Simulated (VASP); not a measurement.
Crystal: BAs.

```
CELL_PARAMETERS angstrom
0.00000 2.39187 2.39187
2.39187 0.00000 2.39187
2.39187 2.39187 0.00000
ATOMIC_POSITIONS crystal
B 0.00000 0.00000 0.00000
As 0.25000 0.25000 0.25000
```

Base run:

- Program: VASP 6.6.1
- Functional: PBE
- Potentials or basis: VASP PAW PBE potentials, release 64 (B, As)
- Cutoff: 500 eV
- k mesh: 6 × 6 × 6
- Occupations: gaussian, width 0.01 eV
- Spin: no spin polarisation

Its results: band gap on the k mesh 1.28 eV (least direct gap 3.27 eV); pressure 2.9 GPa.

Q: After a change of settings the same cell gave: band gap on the k mesh 2.12 eV (least direct gap 4.14 eV); pressure -0.6 GPa. Which change was it?
A. occupations from gaussian, width 0.01 eV to methfessel-paxton, width 0.18 eV
B. functional from PBE to HSE06; cutoff from 500 eV to 420 eV; k mesh from 6 × 6 × 6 to 4 × 4 × 4
C. dispersion from none to D4

A: B.

Caveats: some runs use coarse meshes; the PAW data sets were made with another functional, which shifts forces and pressure a little (at least some runs).

Wall-clock times with 2 atoms in the input: PBE single point (3 runs), 6.5 to 6.8 s each; PBE+D4 single point, 6.9 s; HSE06 single point, 63 s. They ran on one MPI rank of Intel Xeon (Emerald Rapids) or Intel Xeon 8481C. Each time covers all that its run computed. The hosts were shared with other jobs, which can slow a run.
